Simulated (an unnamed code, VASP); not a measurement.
**Li2O: VASP beside the unnamed code**

```
CELL_PARAMETERS angstrom
-1.63818 1.63818 2.31601
1.63818 -1.63818 2.31601
1.63818 1.63818 -2.31601
ATOMIC_POSITIONS crystal
Li 0.85201 0.35201 0.50000
Li 0.35201 0.85201 0.50000
O 0.10169 0.10169 0.00000
```

Alike in both runs: functional PBE; k mesh 5 × 5 × 5; occupations gaussian, width 0.15 eV; no spin polarisation.

The unnamed code relaxed the structure, and its values are those at the end. VASP's run is a single point on that final structure, the one shown.

|  | VASP | unnamed code |
| --- | --- | --- |
| version | VASP 6.6.1 | unnamed code |
| potentials or method | VASP PAW PBE potentials, release 64 (Li_sv, O), cutoff 750 eV | scalar-relativistic, plane waves, PAW |
| valence electrons in the cell | 12 | 12 |

|  | VASP | unnamed code | unnamed code less VASP |
| --- | --- | --- | --- |
| gap on the k mesh at the Fermi level (eV) | 5.20 | 5.20 | 0.000 |
| least direct gap on the mesh (eV) | 5.20 | 5.20 | 0.000 |
| pressure (GPa) | -0.7 | -0.3 | +0.34 |

The k mesh is coarse, so the values compare programs but aren't converged.

Run times:

|  | VASP | unnamed code |
| --- | --- | --- |
| wall time | not given | 5.2 s |
| run on | 1 core | 1 thread |
| processor | Intel Xeon 8259CL | Arm Neoverse V2 |
| launch command | `mpirun -np 1 vasp_std > vasp.out` | `dft run input.yaml --threads 1 --pin off --max-ram 2560MiB --backend cpu --events-out ev --progress --plain --runs-dir out` |

Each run was timed once on a host shared with other jobs, which can slow it. The unnamed code's time covers its whole relaxation, of 7 steps. The unnamed code was a development build. These times show the scale of the cost.
